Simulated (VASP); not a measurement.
# BaO in VASP: single point with PBE

Aim: the single point of BaO with PBE.

Program: VASP 6.6.1. These are calculated values, not measurements. Logs are shortened: lines on timing, memory, paths and dates and some standing lists are left out, and cuts for length are marked.

## (1) The cell of the first run

The cell holds a slab with vacuum, 8 atoms: a = 3.941 Å, b = 3.941 Å, c = 29.940 Å, α = 90.00°, β = 90.00°, γ = 90.00°.

## (2) Single point, PBE

File INCAR:

```
SYSTEM = BaO
  PREC = Accurate
  ENCUT = 520
  EDIFF = 1E-6
  ISMEAR = 0
  SIGMA = 0.05
  LREAL = .FALSE.
  LASPH = .TRUE.
  NELM = 120
  ALGO = Normal
  ISIF = 2
  LWAVE = .FALSE.
  LCHARG = .FALSE.
  LDIPOL = .TRUE.
  IDIPOL = 3
  DIPOL = 0.5 0.5 0.339
  GGA = PE
  NBANDS = 42
  GGA_COMPAT = .FALSE.
  NELMDL = -8
```

File KPOINTS:

```
Automatic mesh
0
G
  8 8 1
  0 0 0
```

File POSCAR:

```
BaO
1.0
    3.9414296023      0.0000000000      0.0000000000
    0.0000000000      3.9414296023      0.0000000000
    0.0000000000      0.0000000000     29.9404672720
Ba O
4 4
Direct
    0.0000000000      0.0000000000      0.2007849912
    0.5000000000      0.5000000000      0.2919655560
    1.0000000000      1.0000000000      0.3867444648
    0.5000000000      0.5000000000      0.4785229873
    0.5000000000      0.5000000000      0.2063836162
    0.0000000000      1.0000000000      0.2875204845
    0.5000000000      0.5000000000      0.3903388895
    0.0000000000      1.0000000000      0.4723977480
```

Potentials or basis: VASP PAW PBE potentials, release 64 (Ba_sv, O).

On the command line:

```sh
cat potpaw_PBE.64/Ba_sv/POTCAR potpaw_PBE.64/O/POTCAR > POTCAR
mpirun -np 1 vasp_std > vasp.out
```

OUTCAR:

```text
SYSTEM = BaO
   PREC = Accurate
   ENCUT = 520
   EDIFF = 1E-6
   ISMEAR = 0
   LREAL = .FALSE.
   LASPH = .TRUE.
   NELM = 120
   ISIF = 2
   GGA = PE
   NELMDL = -8

 ion  position               nearest neighbor table
   1  0.000  0.000  0.201-   6 2.60   5 2.79   5 2.79   5 2.79   5 2.79   2 3.90   2 3.90   2 3.90
                             2 3.90
   2  0.500  0.500  0.292-   5 2.56   6 2.79   6 2.79   6 2.79   6 2.79   7 2.95   1 3.90   1 3.90
                             1 3.90   1 3.90   3 3.98   3 3.98   3 3.98   3 3.98
   3  0.000  0.000  0.387-   8 2.56   7 2.79   7 2.79   7 2.79   7 2.79   6 2.97   4 3.91   4 3.91
                             4 3.91   4 3.91   2 3.98   2 3.98   2 3.98   2 3.98
   4  0.500  0.500  0.479-   7 2.64   8 2.79   8 2.79   8 2.79   8 2.79   3 3.91   3 3.91   3 3.91
                             3 3.91
   5  0.500  0.500  0.206-   2 2.56   1 2.79   1 2.79   1 2.79   1 2.79
   6  0.000  0.000  0.288-   1 2.60   2 2.79   2 2.79   2 2.79   2 2.79   3 2.97
   7  0.500  0.500  0.390-   4 2.64   3 2.79   3 2.79   3 2.79   3 2.79   2 2.95
   8  0.000  0.000  0.472-   3 2.56   4 2.79   4 2.79   4 2.79   4 2.79

  LATTYP: Found a simple tetragonal cell.
 ALAT       =     3.9414296023
 C/A-ratio  =     7.5963470855

  Lattice vectors:

 A1 = (   3.9414296023,   0.0000000000,   0.0000000000)
 A2 = (   0.0000000000,   3.9414296023,   0.0000000000)
 A3 = (   0.0000000000,   0.0000000000,  29.9404672720)

Analysis of symmetry for initial positions (statically):
=====================================================================
 Subroutine PRICEL returns:
 Original cell was already a primitive cell.

 Routine SETGRP: Setting up the symmetry group for a
 simple tetragonal supercell.

 Subroutine GETGRP returns: Found  8 space group operations
 (whereof  8 operations were pure point group operations)
 out of a pool of 16 trial point group operations.

The static configuration has the point symmetry C_4v.

Analysis of symmetry for dynamics (positions and initial velocities):
=====================================================================
 Subroutine PRICEL returns:
 Original cell was already a primitive cell.

 Routine SETGRP: Setting up the symmetry group for a
 simple tetragonal supercell.

 Subroutine GETGRP returns: Found  8 space group operations
 (whereof  8 operations were pure point group operations)
 out of a pool of 16 trial point group operations.

The dynamic configuration has the point symmetry C_4v.

 Subroutine INISYM returns: Found  8 space group operations
 (whereof  8 operations are pure point group operations),
 and found     1 'primitive' translations

----------------------------------------------------------------------------------------

                                     Primitive cell

  volume of cell :     465.1212

  direct lattice vectors                    reciprocal lattice vectors
     3.941429602  0.000000000  0.000000000     0.253715048  0.000000000  0.000000000
     0.000000000  3.941429602  0.000000000     0.000000000  0.253715048  0.000000000
     0.000000000  0.000000000 29.940467272     0.000000000  0.000000000  0.033399612

  length of vectors
     3.941429602  3.941429602 29.940467272     0.253715048  0.253715048  0.033399612

  position of ions in fractional coordinates (direct lattice)
     0.000000000  0.000000000  0.200784991
     0.500000000  0.500000000  0.291965556
     0.000000000  0.000000000  0.386744465
     0.500000000  0.500000000  0.478522987
     0.500000000  0.500000000  0.206383616
     0.000000000  0.000000000  0.287520484
     0.500000000  0.500000000  0.390338890
     0.000000000  0.000000000  0.472397748

  ion indices of the primitive-cell ions
   primitive index   ion index
                 1           1
                 2           2
                 3           3
                 4           4
                 5           5
                 6           6
                 7           7
                 8           8

----------------------------------------------------------------------------------------

 KPOINTS: Automatic mesh

Automatic generation of k-mesh.
 Grid dimensions read from file:
 generate k-points for:    8    8    1

 Generating k-lattice:

  Cartesian coordinates                     Fractional coordinates (reciprocal lattice)
     0.031714381  0.000000000  0.000000000     0.125000000  0.000000000  0.000000000
     0.000000000  0.031714381  0.000000000     0.000000000  0.125000000  0.000000000
     0.000000000  0.000000000  0.033399612     0.000000000  0.000000000  1.000000000

  Length of vectors
     0.031714381  0.031714381  0.033399612

  Shift w.r.t. Gamma in fractional coordinates (k-lattice)
     0.000000000  0.000000000  0.000000000

 Subroutine IBZKPT returns following result:
 ===========================================

 Found     15 irreducible k-points:

 Following reciprocal coordinates:
            Coordinates               Weight
  0.000000  0.000000  0.000000      1.000000
  0.125000  0.000000  0.000000      4.000000
  0.250000  0.000000  0.000000      4.000000
  0.375000  0.000000  0.000000      4.000000
  0.500000  0.000000  0.000000      2.000000
  0.125000  0.125000  0.000000      4.000000
  0.250000  0.125000  0.000000      8.000000
  0.375000  0.125000  0.000000      8.000000
  0.500000  0.125000  0.000000      4.000000
  0.250000  0.250000  0.000000      4.000000
  0.375000  0.250000  0.000000      8.000000
  0.500000  0.250000  0.000000      4.000000
  0.375000  0.375000  0.000000      4.000000
  0.500000  0.375000  0.000000      4.000000
  0.500000  0.500000  0.000000      1.000000
   k-points           NKPTS =     15   k-points in BZ     NKDIM =     15   number of bands    NBANDS=     42
   number of dos      NEDOS =    301   number of ions     NIONS =      8
   total plane-waves  NPLWV = 201600
   dimension x,y,z NGX =    30 NGY =   30 NGZ =  224
   dimension x,y,z NGXF=    60 NGYF=   60 NGZF=  448
   ions per type =               4   4
   NGX,Y,Z   is equivalent  to a cutoff of  12.65, 12.65, 12.44 a.u.
   NGXF,Y,Z  is equivalent  to a cutoff of  25.31, 25.31, 24.88 a.u.
 SYSTEM =  BaO
   PREC   = accura    normal or accurate (medium, high low for compatibility)
   ISTART =      0    job   : 0-new  1-cont  2-samecut
   ICHARG =      2    charge: 1-file 2-atom 10-const
   ISPIN  =      1    spin polarized calculation?
   LNONCOLLINEAR =      F non collinear calculations
   LSORBIT =      F    spin-orbit coupling
   LASPH  =      T    aspherical Exc in radial PAW
   ENCUT  =  520.0 eV  38.22 Ry    6.18 a.u.   7.33  7.33 55.67*2*pi/ulx,y,z
   NELM   =    120;   NELMIN=  2; NELMDL= -8     # of ELM steps
   EDIFF  = 0.1E-05   stopping-criterion for ELM
   LREAL  =      F    real-space projection
   EDIFFG = 0.1E-04   stopping-criterion for IOM
   NSW    =      0    number of steps for IOM
   IBRION =     -1    ionic relax: 0-MD 1-quasi-New 2-CG
   NFREE  =      0    steps in history (QN), initial steepest desc. (CG)
   ISIF   =      2    stress and relaxation
   ISYM   =      2    0-nonsym 1-usesym 2-fastsym
   POTIM  = 0.5000    time-step for ionic-motion
   TEBEG  =    0.0;   TEEND  =   0.0 temperature during run
   PSTRESS=    0.0 pullay stress
   NELECT =      64.0000    total number of electrons
   NUPDOWN=      -1.0000    fix difference up-down
   EMIN   =  10.00;   EMAX   =-10.00  energy-range for DOS
   EFERMI =   0.00;   METHOD = LEGACY
   ISMEAR =     0;   SIGMA  =   0.05  broadening in eV -4-tet -1-fermi 0-gaus
   EFERMI_NEDOS =   21; number of points for ismear=-14 and -15
   IALGO  =     38    algorithm
   IMIX   =      4    mixing-type and parameters
     AMIX     =   0.40;   BMIX     =  1.00
     AMIX_MAG =   1.60;   BMIX_MAG =  1.00
  volume/ion in A,a.u.               =      58.14       392.35
  Fermi-wavevector in a.u.,A,eV,Ry     =   0.845174  1.597147  9.718901  0.714319
  Thomas-Fermi vector in A             =   1.960320
   LORBIT       =      0    0 simple, 1 ext, 2 COOP (PROOUT), +10 PAW based schemes
   GGA     = PE    functional components
   LHFCALC =     F    Hartree Fock is set to
   AEXX    =    0.0000 exact exchange contribution
   IVDW    =     0    specifies the selected vdW correction
   LEPSILON=     F    determine dielectric tensor
   LRPA    =     F    only Hartree local field effects (RPA)
 non-spin polarized calculation
 Gauss-broadening in eV      SIGMA  =   0.05
  energy-cutoff  :      520.00
  volume of cell :      465.12
 maximum number of plane-waves:     12639
 NGX is ok and might be reduce to    30
   NGX = 15   NGY = 15   NGZ =111

 number of electron      63.9999998 magnetization

 dipolmoment           0.000000      0.000000     -0.022532 electrons x Angstroem

 Free energy of the ion-electron system (eV)
  ---------------------------------------------------
  ext. energy  EPLUGINS =         0.00000000
  ---------------------------------------------------
  free energy    TOTEN  =       -46.64761600 eV

  energy without entropy =      -46.64761600  energy(sigma->0) =      -46.64761600

 E-fermi :  -0.9184     XC(G=0):  -4.0001

 val. band max:       -1.2221282563   @ k =   0.5000   0.5000   0.0000
 cond. band min:       0.6685281307   @ k =   0.0000   0.0000   0.0000
 fundamental gap:      1.8906563870
 Fermi energy:        -0.9183921398

 k-point     1 :       0.0000    0.0000    0.0000
  band No.  band energies     occupation
      1     -27.4102      2.00000
      2     -27.1742      2.00000
      3     -26.9513      2.00000
      4     -26.7961      2.00000
      5     -16.5108      2.00000
      6     -16.4518      2.00000
[... 34 lines left out ...]
     41       3.2124      0.00000
     42       3.9269      0.00000
[... 589 lines left out ...]
      2     -27.0054      2.00000
      3     -26.7825      2.00000
      4     -26.6996      2.00000
      5     -16.5563      2.00000
      6     -16.5289      2.00000
[... 34 lines left out ...]
     41       4.7465      0.00000
     42       4.9273      0.00000

------------------------ aborting loop because EDIFF is reached ----------------------------------------

 vacuum level on the upper side and lower side of the slab       (xc-potential included)        -0.254         0.001

  FORCE on cell =-STRESS in cart. coord.  units (eV):
  Direction    XX          YY          ZZ          XY          YZ          ZX
  --------------------------------------------------------------------------------------
  -------------------------------------------------------------------------------------
  Total       -0.8682662     -0.8682662      1.5200189      0.0000000     -0.0000000      0.0000000
  in kB       -2.9908687     -2.9908687      5.2359254      0.0000000     -0.0000000      0.0000000
  external PRESSURE =      -0.2486040 kB  Pullay stress =       0.0000000 kB

 VOLUME and BASIS-vectors are now :
 -----------------------------------------------------------------------------
  energy-cutoff  :      520.00
  volume of cell :      465.12
      direct lattice vectors                 reciprocal lattice vectors
     3.941429602  0.000000000  0.000000000     0.253715048  0.000000000  0.000000000
     0.000000000  3.941429602  0.000000000     0.000000000  0.253715048  0.000000000
     0.000000000  0.000000000 29.940467272     0.000000000  0.000000000  0.033399612

 POSITION                                       TOTAL-FORCE (eV/Angst)
 -----------------------------------------------------------------------------------
      0.00000      0.00000      6.01160         0.000000      0.000000     -0.169087
      1.97071      1.97071      8.74159         0.000000      0.000000      0.092935
      0.00000      0.00000     11.57931         0.000000      0.000000     -0.206145
      1.97071      1.97071     14.32720         0.000000      0.000000     -0.038654
      1.97071      1.97071      6.17922         0.000000     -0.000000     -0.127259
      0.00000      0.00000      8.60850         0.000000      0.000000      0.078916
      1.97071      1.97071     11.68693        -0.000000     -0.000000      0.146914
      0.00000      0.00000     14.14381         0.000000      0.000000      0.222380
 -----------------------------------------------------------------------------------
    total drift:                                0.000000      0.000000     -0.000726

  FREE ENERGIE OF THE ION-ELECTRON SYSTEM (eV)
  ---------------------------------------------------
  free  energy   TOTEN  =       -46.6476159955 eV

  energy  without entropy=      -46.6476159955  energy(sigma->0) =      -46.64761600

 vacuum level on the upper side and lower side of the slab         1.509         1.769
```

Run time: 7.1 min. Hardware: 1 thread of Oxide Virtual Turin-like, shared host; peak memory 0.57 GiB.

Results:

- Free energy: -46.6476 eV
- Largest force: 0.222 eV/Å
- Band gap on the k mesh: 1.89 eV (least direct gap 1.97 eV)

Forces on the atoms (eV/Å):
```
Ba   0.000  0.000 -0.169
Ba   0.000  0.000  0.093
Ba   0.000  0.000 -0.206
Ba   0.000  0.000 -0.039
O    0.000  0.000 -0.127
O    0.000  0.000  0.079
O    0.000  0.000  0.147
O    0.000  0.000  0.222
```

Caveat: spin-orbit coupling is left out, which moves the levels of the heavy elements.
